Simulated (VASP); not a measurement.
Set up this calculation in VASP 6.6.1, as the native input.

```
Task                   : single point
Functional             : LDA
Potentials or basis    : VASP PAW LDA potentials, release 64 (Ge_d)
Cutoff                 : 520 eV
k mesh                 : 6 × 6 × 2
Occupations            : gaussian, width 0.1 eV
Spin                   : no spin polarisation
Dipole correction      : no
Further INCAR settings : ALGO = Normal; EDIFF = 1e-07; NBANDS = 66
```

The structure of Ge lies in POSCAR:

```
Ge
1.0
    4.0031158814      0.0000000000      0.0000000000
   -2.0015579407      3.4668000476      0.0000000000
    0.0000000000      0.0000000000     13.1567068600
Ge
8
Direct
    0.0000000000      0.0000000000      0.4068511600
    0.0000000000      0.0000000000      0.5931488400
    0.0000000000      0.0000000000      0.9068511600
    0.0000000000      0.0000000000      0.0931488400
    0.3333333300      0.6666666700      0.3440584300
    0.6666666700      0.3333333300      0.6559415700
    0.6666666700      0.3333333300      0.8440584300
    0.3333333300      0.6666666700      0.1559415700
```

This isn't the form of Ge at room conditions, which is diamond.

These files were run (other wordings do the same):

INCAR

```
  PREC = Accurate
  ENCUT = 520
  EDIFF = 1E-7
  ISMEAR = 0
  SIGMA = 0.1
  LREAL = F
  LASPH = T
  NELM = 80
  ALGO = Normal
  ISIF = 2
  LWAVE = F
  LCHARG = F
  GGA = CA
  NBANDS = 66
```

KPOINTS

```
regular mesh
0
Gamma
  6 6 2
```

Potentials or basis: VASP PAW LDA potentials, release 64 (Ge_d).

Command:

```bash
$ cat potpaw_LDA.64/Ge_d/POTCAR > POTCAR
$ mpirun -np 1 vasp_std > vasp.out
```

Results of the run:

```json
{
 "Pressure": "-1.7 GPa",
 "Largest force": "0.017 eV/Å",
 "Band gap on the k mesh": "0.08 eV"
}
```

Run time: 9.3 min on 1 thread of Intel Xeon 8481C, with other jobs on the host, peak memory 0.28 GiB.
